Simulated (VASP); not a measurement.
A run of VASP 6.6.1 is set up as follows.

Contents of INCAR:

```
SYSTEM = TiO2
ALGO = Normal
EDIFF = 1E-6
ENCUT = 600
GGA = PE
GGA_COMPAT = .False.
ISIF = 2
ISMEAR = 0
LASPH = .True.
LCHARG = .True.
LELF = .True.
LREAL = .False.
LVHAR = .True.
LWAVE = .False.
NBANDS = 19
NELM = 120
PREC = Accurate
SIGMA = 0.01
```

KPOINTS

```
k-points
0
Gamma
  10 10 10
  0 0 0
```

Contents of POSCAR:

```
TiO2
1.0
    0.0000000000      2.3968272579      2.3968272579
    2.3968272579      0.0000000000      2.3968272579
    2.3968272579      2.3968272579      0.0000000000
Ti O
1 2
Direct
    0.0000000000      0.0000000000      0.0000000000
    0.2500000000      0.2500000000      0.2500000000
    0.7500000000      0.7500000000      0.7500000000
```

Potentials or basis: VASP PAW PBE potentials, release 64 (Ti_sv, O).

The run is started by

```bash
$ cat potpaw_PBE.64/Ti_sv/POTCAR potpaw_PBE.64/O/POTCAR > POTCAR
$ mpirun -np 1 vasp_std > vasp.out
```

Problem. Estimate the pressure.

Solution. 6.5 GPa.

Problem. Estimate the band gap on the k mesh.

Solution. 1.13 eV (least direct gap 1.84 eV).

Caveat: the cell stands under pressure; the structure was generated, so it needn't be the stable form of TiO2. A k mesh can miss the band edges.

The PBE single point behind this (3 atoms in its input) needed 34 s (wall time) on one MPI rank of Intel Xeon Platinum 8375C (Ice Lake). The host was shared with other jobs.
